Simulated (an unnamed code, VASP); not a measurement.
# One calculation of Cd3Hg2Se5, two programs

```
Cd Hg Se
1.0
    -2.11436    2.11436   14.95077
     2.11436   -2.11436   14.95077
     2.11436    2.11436  -14.95077
Cd Hg Se
3 2 5
Direct
  0.10000 0.10000 0.00000
  0.50000 0.50000 0.00000
  0.90000 0.90000 0.00000
  0.70000 0.70000 0.00000
  0.30000 0.30000 0.00000
  0.15000 0.65000 0.50000
  0.55000 0.05000 0.50000
  0.95000 0.45000 0.50000
  0.35000 0.85000 0.50000
  0.75000 0.25000 0.50000
```

Alike in both runs: task single point; functional PBE; k mesh 6 × 6 × 6; occupations gaussian, width 0.1 eV; no spin polarisation.

|  | VASP | unnamed code |
| --- | --- | --- |
| version | VASP 6.6.1 | unnamed code |
| potentials or method | VASP PAW PBE potentials, release 64 (Cd, Hg, Se) | scalar-relativistic, plane waves, PAW |
| plane-wave cutoff (eV) | 520 | 420 |
| valence electrons in the cell | 90 | 180 |

|  | VASP | unnamed code | unnamed code less VASP |
| --- | --- | --- | --- |
| gap on the k mesh at the Fermi level (eV) | none | none | - |
| pressure (GPa) | 7.4 | 7.0 | -0.40 |
| traceless stress, the component that is largest in VASP (GPa) | -0.05 | -0.05 | 0.000 |
| rms of the force components (eV/Å) | 0.058 | 0.057 | -0.0010 |

Atom by atom the forces differ by 0.001 eV/Å (rms over components). A gap of «none» marks a metal or a gap that the smearing closes. The functional is the same, so the differences come from potentials, cutoffs and numerics. VASP's potentials hold 90 valence electrons a cell and the unnamed code's 180, so a difference there can come from the potentials and not from the codes.

Neither program's run includes spin-orbit coupling.

Run times:

|  | VASP | unnamed code |
| --- | --- | --- |
| wall time | not given | 27 s |
| run on | 1 core | 4 threads |
| processor | Intel Xeon 6975P-C (Granite Rapids) | Intel Xeon at 2.5 GHz (Skylake/Cascade Lake) |
| launch command | `mpirun -np 1 vasp_std > vasp.out` | `dft run input.yaml --threads 4 --pin off --max-ram 8192MiB --backend cpu --events-out ev --progress --plain --runs-dir out` |

Each run was timed once on a shared host, so it is rough. A time includes anything else that the run computed. The unnamed code was a development build.
